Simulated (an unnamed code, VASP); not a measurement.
# Te2Pt in VASP and in the unnamed code

```
CELL_PARAMETERS angstrom
4.02600 0.00000 0.00000
-2.01300 3.48662 0.00000
0.00000 0.00000 20.74000
ATOMIC_POSITIONS crystal
Te 0.66667 0.33333 0.43394
Te 0.33333 0.66667 0.56606
Pt 0.00000 0.00000 0.50000
```

Alike in both runs: task relaxation of the atoms; functional PBE; dispersion D3(BJ); k mesh 14 × 14 × 1; occupations gaussian, width 0.05 eV; no spin polarisation.

```csv
,VASP,unnamed code
version,VASP 6.6.1,unnamed code
potentials or method,"VASP PAW PBE potentials, release 64 (Te, Pt)","scalar-relativistic, plane waves, PAW"
plane-wave cutoff (eV),450,420
valence electrons in the cell,22,50
```

|  | VASP | unnamed code | unnamed code less VASP |
| --- | --- | --- | --- |
| gap on the k mesh at the Fermi level, each at its own relaxed structure (eV) | 0.77 | 0.78 | +0.008 |

VASP's potentials hold 22 valence electrons a cell and the unnamed code's 50, so a difference there can come from the potentials and not from the codes. The unnamed code's warnings: slab cell height set.

Spin-orbit coupling is off throughout.

Run times:

|  | VASP | unnamed code |
| --- | --- | --- |
| wall time | not given | 13 s |
| run on | 1 core | 8 threads |
| processor | AMD EPYC 9R45 (Zen 5) | Arm Neoverse V1 |
| launch command | `mpirun -np 1 vasp_std > vasp.out` | `dft run input.yaml --threads 8 --pin off --max-ram 24576MiB --backend cpu --events-out ev --progress --plain --runs-dir out` |

Each time is that of a single run on a host shared with other jobs, which can slow it. The unnamed code's time covers its whole relaxation, of 3 steps. The unnamed code was a development build.
